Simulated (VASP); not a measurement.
Ge, 12 atoms in the cell. Symmetry: P4_32_12, No. 96, tetragonal system. Conventional cell: a = 5.930 Å, b = 5.930 Å, c = 6.980 Å, α = 90.00°, β = 90.00°, γ = 90.00°. Within 3.3 Å of Ge (site symmetry 2) lie 4 Ge at 2.49 to 2.50 Å. Ge (site symmetry 1) has 4 Ge at 2.49 to 2.52 Å within 3.3 Å. 

- Program: VASP 6.6.1
- Task: electric field gradients
- Functional: r2SCAN
- Potentials or basis: VASP PAW PBE potentials, release 64 (Ge_d)
- Cutoff: 520 eV
- k mesh: 6 × 6 × 5
- Occupations: fermi-dirac, width 0.05 eV
- Spin: no spin polarisation
- Dipole correction: no
- Further INCAR settings: ALGO = Normal; EDIFF = 1e-08; NBANDS = 96

Potentials or basis: VASP PAW PBE potentials, release 64 (Ge_d).

Run with:

```console
$ cat potpaw_PBE.64/Ge_d/POTCAR > POTCAR
$ cp INCAR.step1 INCAR
$ mpirun -np 4 vasp_std > vasp.out
$ cp INCAR.step2 INCAR
$ mpirun -np 4 vasp_std > vasp.out
```

Hardware: 4 MPI ranks on AMD EPYC 9R45 96-Core Processor (Zen 5), on a shared host.

Task: How long does it take, and how much memory?

Result: It took 8.3 min on 4 MPI ranks on AMD EPYC 9R45 96-Core Processor (Zen 5) (shared host), peak memory 0.65 GiB a rank. Counts: k points 30.
